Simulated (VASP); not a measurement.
A run of VASP 6.6.1:

Contents of INCAR:

```
SYSTEM = Si10GeO24
ALGO = Normal
EDIFF = 1E-6
ENCUT = 520
GGA = CA
ISIF = 2
ISMEAR = -1
LASPH = .TRUE.
LCHARG = .TRUE.
LELF = .TRUE.
LREAL = Auto
LVHAR = .TRUE.
LWAVE = .FALSE.
NBANDS = 122
NELECT = 200.0
NELM = 100
PREC = Accurate
SIGMA = 0.02
```

Contents of KPOINTS:

```
k-points
0
G
  2 2 2
  0 0 0
```

Contents of POSCAR:

```
Si10GeO24
1.0
   -2.4561950000      4.2542550000      5.4038500000
    4.9123900000      0.0000000000      5.4038500000
    4.9123900000      8.5085090000      0.0000000000
Si Ge O
10 1 24
Direct
    0.0951170092      0.5826162749      0.9481168894
    0.1406861526      0.5875665995      0.4243869279
    0.4073879494      0.9167301025      0.5476417024
   -0.0166963801      0.0020663354      0.7461120454
    0.6013651026      0.0783237929      0.2117933665
    0.9725169396      0.3841271575      0.2658219414
    0.5396230601      0.4640443377      0.5086232839
    0.5251030807      0.0737383484      0.7682402300
    0.9100268469      0.4564571573      0.7608806538
    0.4965616591      0.5203072854      0.0066899734
    0.2570581241      0.9533679162      0.1365097443
    0.3233943304      0.4862116253      0.9545516534
    0.9373029351      0.5499701359      0.1099864048
    1.1103451167      0.1843924069      0.2233388267
    0.0101182930     -0.0135580798      0.0877053595
    0.4942123185      0.9643711386      0.1601464680
    0.5806908835      0.3122663029      0.1209735421
    0.3512223236      0.4546068038      0.4640049637
    0.9666872856      0.5805219185      0.5860862981
    0.9527118351      0.2221929799      0.7653585240
    0.1611130780     -0.0232726473      0.5929558750
    0.4741974560      0.9556688057      0.6747453757
    0.5377059573      0.3018835062      0.6679646669
    0.8400726099      0.9742632431      0.2172339357
    0.4996333227      0.0589298576      0.3907286258
    0.4980098556      0.6844254856      0.5370229654
    0.7468031235      0.4011672888      0.3857251690
    0.0889477055      0.4660637852      0.3387629446
    0.1688166008      0.8043565503      0.3309696031
    0.7662292721      0.9740533320      0.7588850313
    0.3632758314      0.0753389245      0.9239278099
    0.4069464331      0.7037720822      0.0788892057
    0.6836212368      0.5370328942      0.8526484794
    0.0580513590      0.4809266239      0.8398884195
    0.0670421926      0.8195625284      0.8725982943
```

Potentials or basis: VASP PAW LDA potentials, release 64 (Si, Ge_d, O).

The run is started by

```console
$ cat potpaw_LDA.64/Si/POTCAR potpaw_LDA.64/Ge_d/POTCAR potpaw_LDA.64/O/POTCAR > POTCAR
$ mpirun -np 1 vasp_std > vasp.out
```

Hardware: 1 thread of Intel(R) Xeon(R) Platinum 8375C CPU @ 2.90GHz (Ice Lake), on a shared host.

**Question.** How long does it take, and how much memory?

**Answer.** It took 15 min on 1 thread of Intel(R) Xeon(R) Platinum 8375C CPU @ 2.90GHz (Ice Lake), with other jobs on the host, peak memory 0.54 GiB. Counts: scf iterations 17, k points 8.
